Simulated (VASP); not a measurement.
# InP (F-43m) in VASP: notebook

The runs below take InP through single point, with PBE, B3LYP.

All numbers are computed with VASP 6.6.1; they aren't measurements. Logs are shortened: lines on timing, memory, paths and dates and some standing lists are left out, and cuts for length are marked.

**1. The cell of the first run**

The structure is cubic, space group F-43m (No. 216). Conventional cell: a = 5.861 Å, b = 5.861 Å, c = 5.861 Å, α = 90.00°, β = 90.00°, γ = 90.00°. Within 3.3 Å of In (site symmetry -43m) lie 4 P at 2.54 Å. P (site symmetry -43m) has 4 In at 2.54 Å within 3.3 Å.

**2. Single point, PBE**

Contents of INCAR:

```
SYSTEM = InP
  PREC = Accurate
  ENCUT = 500
  EDIFF = 1E-6
  ISMEAR = 0
  SIGMA = 0.01
  LREAL = .FALSE.
  LASPH = .TRUE.
  NELM = 120
  ALGO = Normal
  ISIF = 2
  LWAVE = .FALSE.
  LCHARG = .TRUE.
  GGA = PE
  LELF = .TRUE.
  LVHAR = .TRUE.
  NBANDS = 16
  GGA_COMPAT = .FALSE.
```

Contents of KPOINTS:

```
Automatic mesh
0
G
  4 4 4
  0 0 0
```

Contents of POSCAR:

```
InP
1.0
    0.0000000000      2.9305000000      2.9305000000
    2.9305000000      0.0000000000      2.9305000000
    2.9305000000      2.9305000000      0.0000000000
In P
1 1
Direct
    0.0000000000      0.0000000000      0.0000000000
    0.2500000000      0.2500000000      0.2500000000
```

Potentials or basis: VASP PAW PBE potentials, release 64 (In_d, P).

Launch:

```console
$ cat potpaw_PBE.64/In_d/POTCAR potpaw_PBE.64/P/POTCAR > POTCAR
$ mpirun -np 1 vasp_std > vasp.out
```

OUTCAR:

```text
SYSTEM = InP
   PREC = Accurate
   ENCUT = 500
   EDIFF = 1E-6
   ISMEAR = 0
   LREAL = .FALSE.
   LASPH = .TRUE.
   NELM = 120
   ISIF = 2
   GGA = PE

 ion  position               nearest neighbor table
   1  0.000  0.000  0.000-   2 2.54   2 2.54   2 2.54   2 2.54
   2  0.250  0.250  0.250-   1 2.54   1 2.54   1 2.54   1 2.54

  LATTYP: Found a face centered cubic cell.
 ALAT       =     5.8610000000

  Lattice vectors:

 A1 = (   0.0000000000,   2.9305000000,   2.9305000000)
 A2 = (   2.9305000000,   0.0000000000,   2.9305000000)
 A3 = (   2.9305000000,   2.9305000000,   0.0000000000)

Analysis of symmetry for initial positions (statically):
=====================================================================
 Subroutine PRICEL returns:
 Original cell was already a primitive cell.

 Routine SETGRP: Setting up the symmetry group for a
 face centered cubic supercell.

 Subroutine GETGRP returns: Found 24 space group operations
 (whereof 24 operations were pure point group operations)
 out of a pool of 48 trial point group operations.

The static configuration has the point symmetry T_d .

Analysis of symmetry for dynamics (positions and initial velocities):
=====================================================================
 Subroutine PRICEL returns:
 Original cell was already a primitive cell.

 Routine SETGRP: Setting up the symmetry group for a
 face centered cubic supercell.

 Subroutine GETGRP returns: Found 24 space group operations
 (whereof 24 operations were pure point group operations)
 out of a pool of 48 trial point group operations.

The dynamic configuration has the point symmetry T_d .

 Subroutine INISYM returns: Found 24 space group operations
 (whereof 24 operations are pure point group operations),
 and found     1 'primitive' translations

----------------------------------------------------------------------------------------

                                     Primitive cell

  volume of cell :      50.3333

  direct lattice vectors                    reciprocal lattice vectors
     0.000000000  2.930500000  2.930500000    -0.170619348  0.170619348  0.170619348
     2.930500000  0.000000000  2.930500000     0.170619348 -0.170619348  0.170619348
     2.930500000  2.930500000  0.000000000     0.170619348  0.170619348 -0.170619348

  length of vectors
     4.144352845  4.144352845  4.144352845     0.295521380  0.295521380  0.295521380

  position of ions in fractional coordinates (direct lattice)
     0.000000000  0.000000000  0.000000000
     0.250000000  0.250000000  0.250000000

  ion indices of the primitive-cell ions
   primitive index   ion index
                 1           1
                 2           2

----------------------------------------------------------------------------------------

 KPOINTS: Automatic mesh

Automatic generation of k-mesh.
 Grid dimensions read from file:
 generate k-points for:    4    4    4

 Generating k-lattice:

  Cartesian coordinates                     Fractional coordinates (reciprocal lattice)
    -0.042654837  0.042654837  0.042654837     0.250000000  0.000000000  0.000000000
     0.042654837 -0.042654837  0.042654837     0.000000000  0.250000000  0.000000000
     0.042654837  0.042654837 -0.042654837     0.000000000  0.000000000  0.250000000

  Length of vectors
     0.073880345  0.073880345  0.073880345

  Shift w.r.t. Gamma in fractional coordinates (k-lattice)
     0.000000000  0.000000000  0.000000000

 Subroutine IBZKPT returns following result:
 ===========================================

 Found      8 irreducible k-points:

 Following reciprocal coordinates:
            Coordinates               Weight
  0.000000  0.000000  0.000000      1.000000
  0.250000  0.000000  0.000000      8.000000
  0.500000  0.000000  0.000000      4.000000
  0.250000  0.250000  0.000000      6.000000
  0.500000  0.250000  0.000000     24.000000
 -0.250000  0.250000  0.000000     12.000000
  0.500000  0.500000  0.000000      3.000000
 -0.250000  0.500000  0.250000      6.000000
   k-points           NKPTS =      8   k-points in BZ     NKDIM =      8   number of bands    NBANDS=     16
   number of dos      NEDOS =    301   number of ions     NIONS =      2
   total plane-waves  NPLWV =  27000
   dimension x,y,z NGX =    30 NGY =   30 NGZ =   30
   dimension x,y,z NGXF=    60 NGYF=   60 NGZF=   60
   ions per type =               1   1
   NGX,Y,Z   is equivalent  to a cutoff of  12.03, 12.03, 12.03 a.u.
   NGXF,Y,Z  is equivalent  to a cutoff of  24.07, 24.07, 24.07 a.u.
 SYSTEM =  InP
   PREC   = accura    normal or accurate (medium, high low for compatibility)
   ISTART =      0    job   : 0-new  1-cont  2-samecut
   ICHARG =      2    charge: 1-file 2-atom 10-const
   ISPIN  =      1    spin polarized calculation?
   LNONCOLLINEAR =      F non collinear calculations
   LSORBIT =      F    spin-orbit coupling
   LASPH  =      T    aspherical Exc in radial PAW
   ENCUT  =  500.0 eV  36.75 Ry    6.06 a.u.   7.56  7.56  7.56*2*pi/ulx,y,z
   NELM   =    120;   NELMIN=  2; NELMDL= -5     # of ELM steps
   EDIFF  = 0.1E-05   stopping-criterion for ELM
   LREAL  =      F    real-space projection
   EDIFFG = 0.1E-04   stopping-criterion for IOM
   NSW    =      0    number of steps for IOM
   IBRION =     -1    ionic relax: 0-MD 1-quasi-New 2-CG
   NFREE  =      0    steps in history (QN), initial steepest desc. (CG)
   ISIF   =      2    stress and relaxation
   ISYM   =      2    0-nonsym 1-usesym 2-fastsym
   POTIM  = 0.5000    time-step for ionic-motion
   TEBEG  =    0.0;   TEEND  =   0.0 temperature during run
   PSTRESS=    0.0 pullay stress
   NELECT =      18.0000    total number of electrons
   NUPDOWN=      -1.0000    fix difference up-down
   EMIN   =  10.00;   EMAX   =-10.00  energy-range for DOS
   EFERMI =   0.00;   METHOD = LEGACY
   ISMEAR =     0;   SIGMA  =   0.01  broadening in eV -4-tet -1-fermi 0-gaus
   EFERMI_NEDOS =   21; number of points for ismear=-14 and -15
   IALGO  =     38    algorithm
   IMIX   =      4    mixing-type and parameters
     AMIX     =   0.40;   BMIX     =  1.00
     AMIX_MAG =   1.60;   BMIX_MAG =  1.00
  volume/ion in A,a.u.               =      25.17       169.83
  Fermi-wavevector in a.u.,A,eV,Ry     =   1.162021  2.195901 18.371846  1.350293
  Thomas-Fermi vector in A             =   2.298587
   LORBIT       =      0    0 simple, 1 ext, 2 COOP (PROOUT), +10 PAW based schemes
   GGA     = PE    functional components
   LHFCALC =     F    Hartree Fock is set to
   AEXX    =    0.0000 exact exchange contribution
   IVDW    =     0    specifies the selected vdW correction
   LEPSILON=     F    determine dielectric tensor
   LRPA    =     F    only Hartree local field effects (RPA)
 non-spin polarized calculation
 Gauss-broadening in eV      SIGMA  =   0.01
  energy-cutoff  :      500.00
  volume of cell :       50.33
 maximum number of plane-waves:      1298
   NGX = 15   NGY = 15   NGZ = 15

 number of electron      18.0000009 magnetization

 Free energy of the ion-electron system (eV)
  ---------------------------------------------------
  ext. energy  EPLUGINS =         0.00000000
  ---------------------------------------------------
  free energy    TOTEN  =        -8.27210927 eV

  energy without entropy =       -8.27210927  energy(sigma->0) =       -8.27210927

 E-fermi :   5.2906     XC(G=0):  -9.2629

 val. band max:        5.2338676081   @ k =   0.0000   0.0000   0.0000
 cond. band min:       5.9324731631   @ k =   0.0000   0.0000   0.0000
 fundamental gap:      0.6986055550
 Fermi energy:         5.2905505893

 k-point     1 :       0.0000    0.0000    0.0000
  band No.  band energies     occupation
      1      -9.0000      2.00000
      2      -9.0000      2.00000
      3      -9.0000      2.00000
      4      -8.8502      2.00000
      5      -8.8502      2.00000
      6      -6.2889      2.00000
[... 8 lines left out ...]
     15      14.6590      0.00000
     16      14.6590      0.00000

 k-point     2 :       0.2500    0.0000    0.0000
  band No.  band energies     occupation
      1      -9.0608      2.00000
      2      -8.9768      2.00000
      3      -8.9768      2.00000
      4      -8.8475      2.00000
      5      -8.8475      2.00000
      6      -5.6116      2.00000
[... 8 lines left out ...]
     15      13.7977      0.00000
     16      14.3528      0.00000

 k-point     3 :       0.5000    0.0000    0.0000
  band No.  band energies     occupation
      1      -9.1163      2.00000
      2      -8.9615      2.00000
      3      -8.9615      2.00000
      4      -8.8364      2.00000
      5      -8.8364      2.00000
      6      -4.5603      2.00000
[... 8 lines left out ...]
     15      15.8575      0.00000
     16      15.8575      0.00000

 k-point     4 :       0.2500    0.2500    0.0000
  band No.  band energies     occupation
      1      -9.1004      2.00000
      2      -8.9491      2.00000
      3      -8.9491      2.00000
      4      -8.8734      2.00000
      5      -8.8326      2.00000
      6      -5.3887      2.00000
[... 8 lines left out ...]
     15      15.1942      0.00000
     16      17.3328      0.00000

 k-point     5 :       0.5000    0.2500    0.0000
  band No.  band energies     occupation
      1      -9.1395      2.00000
      2      -8.9385      2.00000
      3      -8.9260      2.00000
      4      -8.8700      2.00000
      5      -8.8289      2.00000
      6      -4.3002      2.00000
[... 8 lines left out ...]
     15      15.9858      0.00000
     16      17.2021      0.00000

 k-point     6 :      -0.2500    0.2500    0.0000
  band No.  band energies     occupation
      1      -9.1109      2.00000
      2      -8.9546      2.00000
      3      -8.9467      2.00000
      4      -8.8513      2.00000
      5      -8.8449      2.00000
      6      -4.6914      2.00000
[... 8 lines left out ...]
     15      15.6118      0.00000
     16      17.0636      0.00000

 k-point     7 :       0.5000    0.5000    0.0000
  band No.  band energies     occupation
      1      -9.1823      2.00000
      2      -8.9012      2.00000
      3      -8.8958      2.00000
      4      -8.8958      2.00000
      5      -8.8151      2.00000
      6      -3.9017      2.00000
[... 8 lines left out ...]
     15      15.9789      0.00000
     16      17.0390      0.00000

 k-point     8 :      -0.2500    0.5000    0.2500
  band No.  band energies     occupation
      1      -9.1486      2.00000
      2      -8.9404      2.00000
      3      -8.9045      2.00000
      4      -8.8703      2.00000
      5      -8.8350      2.00000
      6      -3.8223      2.00000
[... 8 lines left out ...]
     15      16.5238      0.00000
     16      17.2555      0.00000

------------------------ aborting loop because EDIFF is reached ----------------------------------------

  FORCE on cell =-STRESS in cart. coord.  units (eV):
  Direction    XX          YY          ZZ          XY          YZ          ZX
  --------------------------------------------------------------------------------------
  -------------------------------------------------------------------------------------
  Total        1.0923945      1.0923945      1.0923945     -0.0000000      0.0000000     -0.0000000
  in kB       34.7724185     34.7724185     34.7724185     -0.0000000      0.0000000     -0.0000000
  external PRESSURE =      34.7724185 kB  Pullay stress =       0.0000000 kB

 VOLUME and BASIS-vectors are now :
 -----------------------------------------------------------------------------
  energy-cutoff  :      500.00
  volume of cell :       50.33
      direct lattice vectors                 reciprocal lattice vectors
     0.000000000  2.930500000  2.930500000    -0.170619348  0.170619348  0.170619348
     2.930500000  0.000000000  2.930500000     0.170619348 -0.170619348  0.170619348
     2.930500000  2.930500000  0.000000000     0.170619348  0.170619348 -0.170619348

 POSITION                                       TOTAL-FORCE (eV/Angst)
 -----------------------------------------------------------------------------------
      0.00000      0.00000      0.00000         0.000000      0.000000      0.000000
      1.46525      1.46525      1.46525        -0.000000     -0.000000     -0.000000
 -----------------------------------------------------------------------------------
    total drift:                                0.000000      0.000000      0.000000

  FREE ENERGIE OF THE ION-ELECTRON SYSTEM (eV)
  ---------------------------------------------------
  free  energy   TOTEN  =        -8.2721092665 eV

  energy  without entropy=       -8.2721092665  energy(sigma->0) =       -8.27210927
```

Wall time 16 s (1 thread of Intel Xeon 8481C, shared host); peak memory 0.16 GiB.

Results:

```
Free energy            : -8.2721 eV
Pressure               : 3.5 GPa
Band gap on the k mesh : 0.70 eV
```

Caveat: the k points lie up to 0.46 Å⁻¹ apart; semilocal functionals underestimate gaps, and a narrow one can read as zero; spin-orbit coupling is left out, which moves the levels of the heavy elements.

**3. Single point, B3LYP**

POSCAR is that of step 2.

Contents of INCAR.step1:

```
SYSTEM = InP
  PREC = Accurate
  ENCUT = 400
  EDIFF = 1E-5
  ISMEAR = 0
  SIGMA = 0.01
  LREAL = .False.
  LASPH = .True.
  NELM = 120
  ALGO = Normal
  ISIF = 2
  LWAVE = .True.
  GGA = PE
  NBANDS = 16
  GGA_COMPAT = .False.
```

Contents of INCAR.step2:

```
SYSTEM = InP
  PREC = Accurate
  ENCUT = 400
  EDIFF = 1E-6
  ISMEAR = 0
  SIGMA = 0.01
  LREAL = .False.
  LASPH = .True.
  NELM = 120
  ALGO = Normal
  ISIF = 2
  LWAVE = .False.
  LCHARG = .True.
  GGA = B3
  LHFCALC = .True.
  AEXX = 0.2
  AGGAX = 0.72
  AGGAC = 0.81
  ALDAC = 0.19
  PRECFOCK = Normal
  LELF = .True.
  LVHAR = .True.
  ISTART = 1
  NBANDS = 16
  GGA_COMPAT = .False.
```

Contents of KPOINTS:

```
Automatic mesh
0
Gamma
  4 4 4
  0 0 0
```

Potentials or basis: VASP PAW PBE potentials, release 64 (In_d, P).

Launch:

```console
$ cat potpaw_PBE.64/In_d/POTCAR potpaw_PBE.64/P/POTCAR > POTCAR
$ cp INCAR.step1 INCAR
$ mpirun -np 1 vasp_std > vasp.out
$ cp INCAR.step2 INCAR
$ mpirun -np 1 vasp_std > vasp.out
```

Wall time 8.6 min (1 thread of Intel Xeon 8481C, shared host); peak memory 0.16 GiB.

Results (log left out):

```
Free energy            : -9.1793 eV
Pressure               : 4.5 GPa
Band gap on the k mesh : 1.85 eV
```

Levels at points of the mesh, in eV from the valence-band top:
```
           k point  band 6  band 7  band 8  band 9  band 10  band 11  band 12  band 13
(0.00, 0.00, 0.00)  -12.54    0.00    0.00    0.00     1.85     5.36     5.36     5.36
(0.50, 0.00, 0.00)  -10.71   -6.18   -1.05   -1.05     2.68     6.14     6.14     8.59
(0.50, 0.50, 0.00)  -10.01   -6.21   -2.49   -2.49     2.94     3.51    10.80    11.21
```

Caveat: the k points lie up to 0.46 Å⁻¹ apart; the PAW data sets were made with another functional, which shifts forces and pressure a little; spin-orbit coupling is left out, which moves the levels of the heavy elements.
